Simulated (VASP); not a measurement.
# Ir2Rh3 (P-6m2) in VASP: single point with PBE

Aim: the single point of Ir2Rh3 with PBE.

All numbers are computed with VASP 6.6.1; they aren't measurements. Logs are shortened: lines on timing, memory, paths and dates and some standing lists are left out, and cuts for length are marked.

**1. The cell of the first run**

It takes space group P-6m2 (No. 187, hexagonal). Conventional cell: a = 2.735 Å, b = 2.735 Å, c = 22.052 Å, α = 90.00°, β = 90.00°, γ = 120.00°. Ir (site symmetry 3m) has 3 Rh at 2.71 Å and 9 Ir at 2.73 to 2.74 Å within 3.6 Å. Ir (site symmetry -6m2) has 6 Rh at 2.70 Å and 6 Ir at 2.74 Å within 3.6 Å. Ir (site symmetry -6m2) has 12 Ir at 2.73 to 2.74 Å within 3.6 Å. Within 3.6 Å of Rh (site symmetry 3m) lie 12 Rh at 2.71 to 2.74 Å. Rh (site symmetry 3m) has 9 Rh at 2.71 to 2.74 Å and 3 Ir at 2.71 Å within 3.6 Å. Rh (site symmetry 3m) has 3 Ir at 2.70 Å and 9 Rh at 2.71 to 2.74 Å within 3.6 Å.

**2. Single point, PBE**

File INCAR:

```
  PREC = Accurate
  ENCUT = 500
  EDIFF = 1E-6
  ISMEAR = 0
  SIGMA = 0.1
  LREAL = False
  LASPH = True
  NELM = 120
  ALGO = Normal
  ISIF = 2
  LWAVE = False
  LCHARG = True
  GGA = PE
  LELF = True
  LVHAR = True
  NBANDS = 74
  GGA_COMPAT = False
```

File KPOINTS:

```
regular mesh
0
Gamma
  18 18 2
```

File POSCAR:

```
Ir2Rh3
1.0
    2.7351988316      0.0000000000      0.0000000000
   -1.3675994158      2.3687516726      0.0000000000
    0.0000000000      0.0000000000     22.0516021000
Ir Rh
4 6
Direct
    0.0000000000      0.0000000000      0.8991370000
    0.0000000000      0.0000000000      0.1008630000
    0.0000000000      0.0000000000      0.5000000000
    0.3333333333      0.6666666667      0.0000000000
    0.0000000000      0.0000000000      0.3006290000
    0.0000000000      0.0000000000      0.6993710000
    0.3333333333      0.6666666667      0.7991240000
    0.3333333333      0.6666666667      0.2008760000
    0.3333333333      0.6666666667      0.4004680000
    0.3333333333      0.6666666667      0.5995320000
```

Potentials or basis: VASP PAW PBE potentials, release 64 (Ir, Rh_pv).

Launch:

```bash
cat potpaw_PBE.64/Ir/POTCAR potpaw_PBE.64/Rh_pv/POTCAR > POTCAR
mpirun -np 1 vasp_std > vasp.out
```

OUTCAR:

```text
PREC = Accurate
   ENCUT = 500
   EDIFF = 1E-6
   ISMEAR = 0
   LREAL = False
   LASPH = True
   NELM = 120
   ISIF = 2
   GGA = PE

 ion  position               nearest neighbor table
   1  0.000  0.000  0.899-   7 2.71   7 2.71   7 2.71   4 2.73   4 2.73   4 2.73
   2  0.000  0.000  0.101-   8 2.71   8 2.71   8 2.71   4 2.73   4 2.73   4 2.73
   3  0.000  0.000  0.500-  10 2.70   9 2.70  10 2.70   9 2.70  10 2.70   9 2.70
   4  0.333  0.667  0.000-   1 2.73   2 2.73   1 2.73   2 2.73   1 2.73   2 2.73
   5  0.000  0.000  0.301-   8 2.71   8 2.71   8 2.71   9 2.71   9 2.71   9 2.71
   6  0.000  0.000  0.699-   7 2.71   7 2.71   7 2.71  10 2.71  10 2.71  10 2.71
   7  0.333  0.667  0.799-   6 2.71   6 2.71   6 2.71   1 2.71   1 2.71   1 2.71
   8  0.333  0.667  0.201-   5 2.71   5 2.71   5 2.71   2 2.71   2 2.71   2 2.71
   9  0.333  0.667  0.400-   3 2.70   3 2.70   3 2.70   5 2.71   5 2.71   5 2.71
  10  0.333  0.667  0.600-   3 2.70   3 2.70   3 2.70   6 2.71   6 2.71   6 2.71

  LATTYP: Found a hexagonal cell.
 ALAT       =     2.7351988316
 C/A-ratio  =     8.0621568879

  Lattice vectors:

 A1 = (   2.7351988316,   0.0000000000,   0.0000000000)
 A2 = (  -1.3675994158,   2.3687516726,   0.0000000000)
 A3 = (   0.0000000000,   0.0000000000,  22.0516021000)

Analysis of symmetry for initial positions (statically):
=====================================================================
 Subroutine PRICEL returns:
 Original cell was already a primitive cell.

 Routine SETGRP: Setting up the symmetry group for a
 hexagonal supercell.

 Subroutine GETGRP returns: Found 12 space group operations
 (whereof 12 operations were pure point group operations)
 out of a pool of 24 trial point group operations.

The static configuration has the point symmetry D_3h.

Analysis of symmetry for dynamics (positions and initial velocities):
=====================================================================
 Subroutine PRICEL returns:
 Original cell was already a primitive cell.

 Routine SETGRP: Setting up the symmetry group for a
 hexagonal supercell.

 Subroutine GETGRP returns: Found 12 space group operations
 (whereof 12 operations were pure point group operations)
 out of a pool of 24 trial point group operations.

The dynamic configuration has the point symmetry D_3h.

 Subroutine INISYM returns: Found 12 space group operations
 (whereof 12 operations are pure point group operations),
 and found     1 'primitive' translations

[... 112 lines left out ...]
   EDIFFG = 0.1E-04   stopping-criterion for IOM
   NSW    =      0    number of steps for IOM
   IBRION =     -1    ionic relax: 0-MD 1-quasi-New 2-CG
   NFREE  =      0    steps in history (QN), initial steepest desc. (CG)
   ISIF   =      2    stress and relaxation
   ISYM   =      2    0-nonsym 1-usesym 2-fastsym
   POTIM  = 0.5000    time-step for ionic-motion
   TEBEG  =    0.0;   TEEND  =   0.0 temperature during run
   PSTRESS=    0.0 pullay stress
   NELECT =     126.0000    total number of electrons
   NUPDOWN=      -1.0000    fix difference up-down
   EMIN   =  10.00;   EMAX   =-10.00  energy-range for DOS
   EFERMI =   0.00;   METHOD = LEGACY
   ISMEAR =     0;   SIGMA  =   0.10  broadening in eV -4-tet -1-fermi 0-gaus
   EFERMI_NEDOS =   21; number of points for ismear=-14 and -15
   IALGO  =     38    algorithm
   IMIX   =      4    mixing-type and parameters
     AMIX     =   0.40;   BMIX     =  1.00
     AMIX_MAG =   1.60;   BMIX_MAG =  1.00
  volume/ion in A,a.u.               =      14.29        96.42
  Fermi-wavevector in a.u.,A,eV,Ry     =   1.569937  2.966750 33.534298  2.464701
  Thomas-Fermi vector in A             =   2.671745
   LORBIT       =      0    0 simple, 1 ext, 2 COOP (PROOUT), +10 PAW based schemes
   GGA     = PE    functional components
   LHFCALC =     F    Hartree Fock is set to
   AEXX    =    0.0000 exact exchange contribution
   IVDW    =     0    specifies the selected vdW correction
   LEPSILON=     F    determine dielectric tensor
   LRPA    =     F    only Hartree local field effects (RPA)
 non-spin polarized calculation
 Gauss-broadening in eV      SIGMA  =   0.10
  energy-cutoff  :      500.00
  volume of cell :      142.87
 maximum number of plane-waves:      3678
 NGX is ok and might be reduce to    20

 number of electron     126.0000011 magnetization

 Free energy of the ion-electron system (eV)
  ---------------------------------------------------
  ext. energy  EPLUGINS =         0.00000000
  ---------------------------------------------------
  free energy    TOTEN  =       -78.58358880 eV

  energy without entropy =      -78.51363326  energy(sigma->0) =      -78.54861103

 E-fermi :  10.9215     XC(G=0): -13.8451

 val. band max:       10.9173802334   @ k =   0.0556   0.0000   0.5000
 cond. band min:      10.9249795286   @ k =   0.3333   0.3333   0.0000
 fundamental gap:      0.0075992952
 Fermi energy:        10.9214551090

 k-point     1 :       0.0000    0.0000    0.0000
  band No.  band energies     occupation
      1     -36.1130      2.00000
      2     -36.1112      2.00000
      3     -35.9393      2.00000
      4     -35.9367      2.00000
      5     -35.6197      2.00000
      6     -35.6188      2.00000
[... 1837 lines left out ...]
     73      13.6245      0.00000
     74      14.7569      0.00000

 [... further k-points ...]
[... 5 lines left out ...]
  --------------------------------------------------------------------------------------
  -------------------------------------------------------------------------------------
  Total        0.2190791      0.2190791      0.2431849      0.0000000      0.0000000     -0.0000000
  in kB        2.4567610      2.4567610      2.7270844      0.0000000      0.0000000     -0.0000000
  external PRESSURE =       2.5468688 kB  Pullay stress =       0.0000000 kB

 VOLUME and BASIS-vectors are now :
 -----------------------------------------------------------------------------
  energy-cutoff  :      500.00
  volume of cell :      142.87
      direct lattice vectors                 reciprocal lattice vectors
     2.735198832  0.000000000  0.000000000     0.365604134  0.211081645  0.000000000
    -1.367599416  2.368751673  0.000000000     0.000000000  0.422163290  0.000000000
     0.000000000  0.000000000 22.051602100     0.000000000  0.000000000  0.045348179

 POSITION                                       TOTAL-FORCE (eV/Angst)
 -----------------------------------------------------------------------------------
      0.00000      0.00000     19.82741         0.000000     -0.000000     -0.019131
      0.00000      0.00000      2.22419         0.000000     -0.000000      0.019131
      0.00000      0.00000     11.02580         0.000000     -0.000000     -0.000000
     -0.00000      1.57917      0.00000         0.000000     -0.000000     -0.000000
      0.00000      0.00000      6.62935         0.000000     -0.000000     -0.000847
      0.00000      0.00000     15.42225         0.000000     -0.000000      0.000847
     -0.00000      1.57917     17.62196        -0.000000      0.000000     -0.016280
     -0.00000      1.57917      4.42964        -0.000000      0.000000      0.016280
     -0.00000      1.57917      8.83096        -0.000000      0.000000     -0.020451
     -0.00000      1.57917     13.22064         0.000000     -0.000000      0.020451
 -----------------------------------------------------------------------------------
    total drift:                               -0.000001      0.000001      0.000000

  FREE ENERGIE OF THE ION-ELECTRON SYSTEM (eV)
  ---------------------------------------------------
  free  energy   TOTEN  =       -78.5835887960 eV

  energy  without entropy=      -78.5136332586  energy(sigma->0) =      -78.54861103
```

OSZICAR:

```text
N       E                     dE             d eps       ncg     rms          rms(c)
[... 24 lines left out ...]
DAV:  25    -0.785872571028E+02    0.12814E-02   -0.71301E-04 13714   0.138E-01    0.124E+00
DAV:  26    -0.785851163025E+02    0.21408E-02   -0.22687E-03 16018   0.218E-01    0.858E-01
DAV:  27    -0.785843025648E+02    0.81374E-03   -0.83395E-04 15910   0.125E-01    0.553E-01
DAV:  28    -0.785838704351E+02    0.43213E-03   -0.52439E-04 17096   0.904E-02    0.353E-01
DAV:  29    -0.785836535777E+02    0.21686E-03   -0.38419E-04 15916   0.828E-02    0.180E-01
DAV:  30    -0.785835938202E+02    0.59757E-04   -0.17557E-04 16224   0.530E-02    0.794E-02
DAV:  31    -0.785835882009E+02    0.56193E-05   -0.35940E-05 11514   0.212E-02    0.241E-02
DAV:  32    -0.785835887960E+02   -0.59508E-06   -0.81128E-06  6780   0.785E-03
   1 F= -.78583589E+02 E0= -.78548611E+02  d E =-.699555E-01
```

It took 50 min on 1 thread of Intel Xeon 8259CL, shared host; peak memory 0.62 GiB.

What came out:

```
Free energy            : -78.5836 eV
Pressure               : 0.3 GPa
Largest force          : 0.020 eV/Å
Band gap on the k mesh : zero (bands 63 and 64 overlap by 2.14 eV)
```

Forces in eV/Å, atoms in the order of the input:
```
Ir   0.000  0.000 -0.019
Ir   0.000  0.000  0.019
Ir   0.000  0.000  0.000
Ir   0.000  0.000  0.000
Rh   0.000  0.000 -0.001
Rh   0.000  0.000  0.001
Rh   0.000  0.000 -0.016
Rh   0.000  0.000  0.016
Rh   0.000  0.000 -0.020
Rh   0.000  0.000  0.020
```

Caveat: the highest band is partly filled, so the run has too few bands; spin-orbit coupling is left out, which moves the levels of the heavy elements.
